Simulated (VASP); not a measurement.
# BP (R3m) in VASP: a series of runs

Runs on BP. Level: PBEsol. Tasks: relaxation of the atoms.

Program: VASP 6.6.1. These are calculated values, not measurements. Logs are shortened: lines on timing, memory, paths and dates and some standing lists are left out, and cuts for length are marked.

**1. The cell of the first run**

Symmetry: R3m, No. 160, trigonal system. The conventional cell has a = 3.204 Å, b = 3.204 Å, c = 7.790 Å, α = 90.00°, β = 90.00°, γ = 120.00°. Within 2.6 Å of B (site symmetry 3m) lie 4 P at 1.95 to 1.96 Å. Within 2.6 Å of P (site symmetry 3m) lie 4 B at 1.95 to 1.96 Å.

**2. Relaxation of the atoms, PBEsol (equal xy, yz and zx engineering shears of -0.5 %)**

Input file INCAR:

```
SYSTEM = BP
ALGO     = Normal         ! electronic algorithm
EDIFF    = 1E-7           ! SCF threshold, eV
EDIFFG   = -0.002         ! ionic threshold
ENCUT    = 450            ! plane-wave cutoff, eV
GGA      = PS             ! functional
GGA_COMPAT= .FALSE.      
IBRION   = 2              ! ionic algorithm
ISIF     = 2              ! what is computed and relaxed
ISMEAR   = 0              ! smearing method
LASPH    = .TRUE.         ! aspherical terms in the spheres
LCHARG   = .FALSE.        ! write CHGCAR
LREAL    = .FALSE.        ! projectors in reciprocal space
LWAVE    = .FALSE.        ! write WAVECAR
NELM     = 120            ! most SCF steps
NELMIN   = 4            
NSW      = 50             ! ionic steps
PREC     = Accurate       ! precision mode
SIGMA    = 0.01           ! smearing width, eV
```

Input file KPOINTS:

```
k-points
0
G
  8 8 8
  0 0 0
```

Input file POSCAR:

```
BP
1.0
   -0.0113003514      2.2544201143      2.2544201143
    2.2544201143     -0.0113003514      2.2544201143
    2.2544201143      2.2544201143     -0.0113003514
B P
1 1
Direct
    0.0000000000      0.0000000000      0.0000000000
    0.7500000000      0.7500000000      0.7500000000
```

Potentials or basis: VASP PAW PBE potentials, release 64 (B, P).

On the command line:

```console
cat potpaw_PBE.64/B/POTCAR potpaw_PBE.64/P/POTCAR > POTCAR
mpirun -np 1 vasp_std > vasp.out
```

OUTCAR:

```text
SYSTEM = BP
   EDIFF = 1E-7
   EDIFFG = -0.002
   ENCUT = 450
   GGA = PS
   IBRION = 2
   ISIF = 2
   ISMEAR = 0
   LASPH = .TRUE.
   LREAL = .FALSE.
   NELM = 120
   NELMIN = 4
   NSW = 50
   PREC = Accurate

 ion  position               nearest neighbor table
   1  0.000  0.000  0.000-   2 1.95   2 1.96   2 1.96   2 1.96
   2  0.750  0.750  0.750-   1 1.95   1 1.96   1 1.96   1 1.96

  LATTYP: Found a trigonal (rhomboedric) cell.
 ALAT       =     3.1882515273
 COS(alpha) =     0.4949812504

  Lattice vectors:

 A1 = (  -0.0113003514,   2.2544201143,   2.2544201143)
 A2 = (   2.2544201143,  -0.0113003514,   2.2544201143)
 A3 = (   2.2544201143,   2.2544201143,  -0.0113003514)

Analysis of symmetry for initial positions (statically):
=====================================================================
 Subroutine PRICEL returns:
 Original cell was already a primitive cell.

 Routine SETGRP: Setting up the symmetry group for a
 trigonal (rhombohedral) supercell.

 Subroutine GETGRP returns: Found  6 space group operations
 (whereof  6 operations were pure point group operations)
 out of a pool of 12 trial point group operations.

The static configuration has the point symmetry C_3v.

Analysis of symmetry for dynamics (positions and initial velocities):
=====================================================================
 Subroutine PRICEL returns:
 Original cell was already a primitive cell.

 Routine SETGRP: Setting up the symmetry group for a
 trigonal (rhombohedral) supercell.

 Subroutine GETGRP returns: Found  6 space group operations
 (whereof  6 operations were pure point group operations)
 out of a pool of 12 trial point group operations.

The dynamic configuration has the point symmetry C_3v.

 Subroutine INISYM returns: Found  6 space group operations
 (whereof  6 operations are pure point group operations),
 and found     1 'primitive' translations

----------------------------------------------------------------------------------------

                                     Primitive cell

  volume of cell :      23.0881

  direct lattice vectors                    reciprocal lattice vectors
    -0.011300351  2.254420114  2.254420114    -0.220125883  0.221234830  0.221234830
     2.254420114 -0.011300351  2.254420114     0.221234830 -0.220125883  0.221234830
     2.254420114  2.254420114 -0.011300351     0.221234830  0.221234830 -0.220125883

  length of vectors
     3.188251527  3.188251527  3.188251527     0.382550786  0.382550786  0.382550786

  position of ions in fractional coordinates (direct lattice)
     0.000000000  0.000000000  0.000000000
     0.750000000  0.750000000  0.750000000

  ion indices of the primitive-cell ions
   primitive index   ion index
                 1           1
                 2           2

----------------------------------------------------------------------------------------

 KPOINTS: k-points

Automatic generation of k-mesh.
 Grid dimensions read from file:
 generate k-points for:    8    8    8

 Generating k-lattice:

  Cartesian coordinates                     Fractional coordinates (reciprocal lattice)
    -0.027515735  0.027654354  0.027654354     0.125000000  0.000000000 -0.000000000
     0.027654354 -0.027515735  0.027654354     0.000000000  0.125000000 -0.000000000
     0.027654354  0.027654354 -0.027515735     0.000000000  0.000000000  0.125000000

  Length of vectors
     0.047818848  0.047818848  0.047818848

  Shift w.r.t. Gamma in fractional coordinates (k-lattice)
     0.000000000  0.000000000  0.000000000

 Subroutine IBZKPT returns following result:
 ===========================================

 Found     65 irreducible k-points:

 Following reciprocal coordinates:
            Coordinates               Weight
  0.000000  0.000000  0.000000      1.000000
  0.125000  0.000000 -0.000000      6.000000
  0.250000  0.000000 -0.000000      6.000000
  0.375000  0.000000  0.000000      6.000000
  0.500000  0.000000 -0.000000      3.000000
  0.125000  0.125000 -0.000000      6.000000
[... 16 lines left out ...]
  0.250000  0.125000  0.125000      6.000000
  0.375000  0.125000  0.125000      6.000000
 [... further k-points ...]
   k-points           NKPTS =     65   k-points in BZ     NKDIM =     65   number of bands    NBANDS=      8
   number of dos      NEDOS =    301   number of ions     NIONS =      2
   total plane-waves  NPLWV =  13824
   dimension x,y,z NGX =    24 NGY =   24 NGZ =   24
   dimension x,y,z NGXF=    48 NGYF=   48 NGZF=   48
   ions per type =               1   1
   NGX,Y,Z   is equivalent  to a cutoff of  12.51, 12.51, 12.51 a.u.
   NGXF,Y,Z  is equivalent  to a cutoff of  25.03, 25.03, 25.03 a.u.
 SYSTEM =  BP
   PREC   = accura    normal or accurate (medium, high low for compatibility)
   ISTART =      0    job   : 0-new  1-cont  2-samecut
   ICHARG =      2    charge: 1-file 2-atom 10-const
   ISPIN  =      1    spin polarized calculation?
   LNONCOLLINEAR =      F non collinear calculations
   LSORBIT =      F    spin-orbit coupling
   LASPH  =      T    aspherical Exc in radial PAW
   ENCUT  =  450.0 eV  33.07 Ry    5.75 a.u.   5.51  5.51  5.51*2*pi/ulx,y,z
   NELM   =    120;   NELMIN=  4; NELMDL= -5     # of ELM steps
   EDIFF  = 0.1E-06   stopping-criterion for ELM
   LREAL  =      F    real-space projection
   EDIFFG = -.2E-02   stopping-criterion for IOM
   NSW    =     50    number of steps for IOM
   IBRION =      2    ionic relax: 0-MD 1-quasi-New 2-CG
   NFREE  =      1    steps in history (QN), initial steepest desc. (CG)
   ISIF   =      2    stress and relaxation
   ISYM   =      2    0-nonsym 1-usesym 2-fastsym
   POTIM  = 0.5000    time-step for ionic-motion
   TEBEG  =    0.0;   TEEND  =   0.0 temperature during run
   PSTRESS=    0.0 pullay stress
   NELECT =       8.0000    total number of electrons
   NUPDOWN=      -1.0000    fix difference up-down
   EMIN   =  10.00;   EMAX   =-10.00  energy-range for DOS
   EFERMI =   0.00;   METHOD = LEGACY
   ISMEAR =     0;   SIGMA  =   0.01  broadening in eV -4-tet -1-fermi 0-gaus
   EFERMI_NEDOS =   21; number of points for ismear=-14 and -15
   IALGO  =     38    algorithm
   IMIX   =      4    mixing-type and parameters
     AMIX     =   0.40;   BMIX     =  1.00
     AMIX_MAG =   1.60;   BMIX_MAG =  1.00
  volume/ion in A,a.u.               =      11.54        77.90
  Fermi-wavevector in a.u.,A,eV,Ry     =   1.149853  2.172907 17.989100  1.322162
  Thomas-Fermi vector in A             =   2.286520
   LORBIT       =      0    0 simple, 1 ext, 2 COOP (PROOUT), +10 PAW based schemes
   GGA     = PS    functional components
   LHFCALC =     F    Hartree Fock is set to
   AEXX    =    0.0000 exact exchange contribution
   IVDW    =     0    specifies the selected vdW correction
   LEPSILON=     F    determine dielectric tensor
   LRPA    =     F    only Hartree local field effects (RPA)
 conjugate gradient relaxation of ions
 non-spin polarized calculation
 Gauss-broadening in eV      SIGMA  =   0.01
  energy-cutoff  :      450.00
  volume of cell :       23.09
 maximum number of plane-waves:       531
 NGX is ok and might be reduce to    24
   NGX = 11   NGY = 11   NGZ = 11

--------------------------------------- Ionic step        1  -------------------------------------------

 number of electron       8.0000001 magnetization

 Free energy of the ion-electron system (eV)
  ---------------------------------------------------
  ext. energy  EPLUGINS =         0.00000000
  ---------------------------------------------------
  free energy    TOTEN  =       -13.66985162 eV

  energy without entropy =      -13.66985162  energy(sigma->0) =      -13.66985162

------------------------ aborting loop because EDIFF is reached ----------------------------------------

  FORCE on cell =-STRESS in cart. coord.  units (eV):
  Direction    XX          YY          ZZ          XY          YZ          ZX
  --------------------------------------------------------------------------------------
  -------------------------------------------------------------------------------------
  Total        0.0252645      0.0252645      0.0252645      0.1534362      0.1534362      0.1534362
  in kB        1.7532063      1.7532063      1.7532063     10.6475778     10.6475778     10.6475778
  external PRESSURE =       1.7532063 kB  Pullay stress =       0.0000000 kB

 VOLUME and BASIS-vectors are now :
 -----------------------------------------------------------------------------
  energy-cutoff  :      450.00
  volume of cell :       23.09
      direct lattice vectors                 reciprocal lattice vectors
    -0.011300351  2.254420114  2.254420114    -0.220125883  0.221234830  0.221234830
     2.254420114 -0.011300351  2.254420114     0.221234830 -0.220125883  0.221234830
     2.254420114  2.254420114 -0.011300351     0.221234830  0.221234830 -0.220125883
[... 37 lines left out ...]
 POSITION                                       TOTAL-FORCE (eV/Angst)
 -----------------------------------------------------------------------------------
      0.00200      0.00200      0.00200        -0.037133     -0.037133     -0.037133
      3.37116      3.37116      3.37116         0.037133      0.037133      0.037133
 -----------------------------------------------------------------------------------
    total drift:                                0.000032      0.000032      0.000032

  FREE ENERGIE OF THE ION-ELECTRON SYSTEM (eV)
  ---------------------------------------------------
  free  energy   TOTEN  =       -13.6698755474 eV

  energy  without entropy=      -13.6698755474  energy(sigma->0) =      -13.66987555

--------------------------------------- Ionic step        3  -------------------------------------------

 number of electron       8.0000001 magnetization

 Free energy of the ion-electron system (eV)
  ---------------------------------------------------
  ext. energy  EPLUGINS =         0.00000000
  ---------------------------------------------------
  free energy    TOTEN  =       -13.66998169 eV

  energy without entropy =      -13.66998169  energy(sigma->0) =      -13.66998169

 E-fermi :   7.7068     XC(G=0): -11.0954

 val. band max:        7.5932096922   @ k =   0.0000   0.0000   0.0000
 cond. band min:       8.6947136683   @ k =   0.3750   0.3750   0.0000
 fundamental gap:      1.1015039761
 Fermi energy:         7.7068266149

 k-point     1 :       0.0000    0.0000    0.0000
  band No.  band energies     occupation
      1      -8.0576      2.00000
      2       7.5244      2.00000
      3       7.5244      2.00000
      4       7.5932      2.00000
      5      10.8802      0.00000
      6      10.8802      0.00000
      7      11.0009      0.00000
      8      15.0735      0.00000

 k-point     2 :       0.1250    0.0000   -0.0000
  band No.  band energies     occupation
      1      -7.7740      2.00000
      2       5.6400      2.00000
      3       7.0934      2.00000
      4       7.1488      2.00000
      5      11.4637      0.00000
      6      11.4810      0.00000
      7      11.5959      0.00000
      8      15.8261      0.00000
[... 221 lines left out ...]
 k-point    23 :       0.2500    0.1250    0.1250
  band No.  band energies     occupation
      1      -7.2985      2.00000
      2       4.4747      2.00000
      3       5.2233      2.00000
      4       7.0857      2.00000
      5      11.6412      0.00000
      6      11.9875      0.00000
      7      12.6383      0.00000
      8      15.9569      0.00000

 k-point    24 :       0.3750    0.1250    0.1250
  band No.  band energies     occupation
      1      -6.3007      2.00000
      2       1.7695      2.00000
      3       4.4596      2.00000
      4       6.3836      2.00000
      5      12.0077      0.00000
      6      12.4603      0.00000
      7      13.2266      0.00000
      8      16.3632      0.00000

 [... further k-points ...]

------------------------ aborting loop because EDIFF is reached ----------------------------------------

  FORCE on cell =-STRESS in cart. coord.  units (eV):
  Direction    XX          YY          ZZ          XY          YZ          ZX
  --------------------------------------------------------------------------------------
  -------------------------------------------------------------------------------------
  Total        0.0242747      0.0242747      0.0242747      0.1360101      0.1360101      0.1360101
  in kB        1.6845245      1.6845245      1.6845245      9.4383058      9.4383058      9.4383058
  external PRESSURE =       1.6845245 kB  Pullay stress =       0.0000000 kB

 VOLUME and BASIS-vectors are now :
 -----------------------------------------------------------------------------
  energy-cutoff  :      450.00
  volume of cell :       23.09
      direct lattice vectors                 reciprocal lattice vectors
    -0.011300351  2.254420114  2.254420114    -0.220125883  0.221234830  0.221234830
     2.254420114 -0.011300351  2.254420114     0.221234830 -0.220125883  0.221234830
     2.254420114  2.254420114 -0.011300351     0.221234830  0.221234830 -0.220125883

 POSITION                                       TOTAL-FORCE (eV/Angst)
 -----------------------------------------------------------------------------------
      0.00105      0.00105      0.00105         0.000117      0.000117      0.000117
      3.37211      3.37211      3.37211        -0.000117     -0.000117     -0.000117
 -----------------------------------------------------------------------------------
    total drift:                                0.000101      0.000101      0.000101

  FREE ENERGIE OF THE ION-ELECTRON SYSTEM (eV)
  ---------------------------------------------------
  free  energy   TOTEN  =       -13.6699816934 eV

  energy  without entropy=      -13.6699816934  energy(sigma->0) =      -13.66998169

 reached required accuracy - stopping structural energy minimisation
```

Run time: 6.8 s. Hardware: 1 thread of Intel Xeon 6975P-C (Granite Rapids), shared host; peak memory 0.13 GiB.

Results:

| Item | Value |
| --- | --- |
| Free energy | -13.6700 eV |
| Energy gained by relaxing | 0.1 meV/atom |
| Ionic steps | 3 |
| Pressure after relaxing | 0.2 GPa |
| Band gap on the k mesh | 1.10 eV, indirect (least direct gap 3.29 eV) |

Step by step:
```csv
step,energy change (eV),largest force (eV/Å),pressure (GPa)
1,0.0000,0.0718,0.18
2,0.0000,0.0643,0.16
3,-0.0001,0.0002,0.17
```

Final structure:
```xyz
2
Lattice="-0.0113 2.2544 2.2544 2.2544 -0.0113 2.2544 2.2544 2.2544 -0.0113" Properties=species:S:1:pos:R:3 pbc="T T T"
B     0.0010    0.0010    0.0010
P     3.3721    3.3721    3.3721
```

Levels at points of the mesh, in eV from the valence-band top:
```
           k point  band 2  band 3  band 4  band 5  band 6  band 7
(0.00, 0.00, 0.00)   -0.07   -0.07    0.00    3.29    3.29    3.41
(0.50, 0.00, 0.00)   -9.23   -1.82   -1.80    3.79    4.59    4.66
(0.50, 0.50, 0.00)   -8.71   -4.28   -4.19    1.15    1.47   12.14
(0.50, 0.50, 0.50)   -9.22   -1.88   -1.88    3.65    4.57    4.57
```

Caveat: the cell differs from its parent crystal (equal xy, yz and zx engineering shears of -0.5 %); the PAW data sets were made with another functional, which shifts forces and pressure a little.

**3. Relaxation of the atoms, PBEsol (equal xy, yz and zx engineering shears of +0.5 %)**

Input file INCAR:

```
  ALGO = Normal
  EDIFF = 1E-7
  EDIFFG = -0.002
  ENCUT = 450
  GGA = PS
  GGA_COMPAT = F
  IBRION = 2
  ISIF = 2
  ISMEAR = 0
  LASPH = T
  LCHARG = F
  LREAL = F
  LWAVE = F
  NELM = 120
  NELMIN = 4
  NSW = 50
  PREC = Accurate
  SIGMA = 0.01
```

Input file KPOINTS:

```
k-points
0
Gamma
  8 8 8
```

Input file POSCAR:

```
BP
1.0
    0.0113003514      2.2657204658      2.2657204658
    2.2657204658      0.0113003514      2.2657204658
    2.2657204658      2.2657204658      0.0113003514
B P
1 1
Direct
    0.0000000000      0.0000000000      0.0000000000
    0.7500000000      0.7500000000      0.7500000000
```

Potentials or basis: VASP PAW PBE potentials, release 64 (B, P).

On the command line:

```console
cat potpaw_PBE.64/B/POTCAR potpaw_PBE.64/P/POTCAR > POTCAR
mpirun -np 1 vasp_std > vasp.out
```

Run time: 6.6 s. Hardware: 1 thread of Intel Xeon 6975P-C (Granite Rapids), shared host; peak memory 0.14 GiB.

Results (log left out):

```yaml
Free_energy: -13.6700 eV
Energy_gained_by_relaxing: 0.1 meV/atom
Ionic_steps: 3
Pressure_after_relaxing: 0.2 GPa
Band_gap_on_the_k_mesh: 1.12 eV, indirect (least direct gap 3.26 eV)
```

Stress tensor (GPa, compression positive):
```
 0.17 -0.94 -0.94
-0.94  0.17 -0.94
-0.94 -0.94  0.17
```

The path:
```tsv
step	energy change (eV)	largest force (eV/Å)	pressure (GPa)
1	0.0000	0.0667	0.18
2	0.0000	0.0563	0.16
3	-0.0001	0.0002	0.17
```

Final structure:
```
CELL_PARAMETERS angstrom
0.01130 2.26572 2.26572
2.26572 0.01130 2.26572
2.26572 2.26572 0.01130
ATOMIC_POSITIONS crystal
B 0.99978 0.99978 0.99978
P 0.75022 0.75022 0.75022
```

Levels at points of the mesh, in eV from the valence-band top:
```tsv
k point	band 1	band 2	band 3	band 4	band 5	band 6	band 7	band 8
(0.00, 0.00, 0.00)	-15.63	-0.07	0.00	0.00	3.26	3.39	3.39	7.50
(0.50, 0.00, 0.00)	-12.21	-9.20	-1.84	-1.81	3.74	4.59	4.65	9.93
(0.50, 0.50, 0.00)	-10.69	-8.68	-4.25	-4.17	1.17	1.49	12.16	12.20
(0.50, 0.50, 0.50)	-12.29	-9.21	-1.75	-1.75	3.89	4.68	4.68	10.00
```

Caveat: the cell differs from its parent crystal (equal xy, yz and zx engineering shears of +0.5 %); the PAW data sets were made with another functional, which shifts forces and pressure a little. A k mesh can miss the band edges.
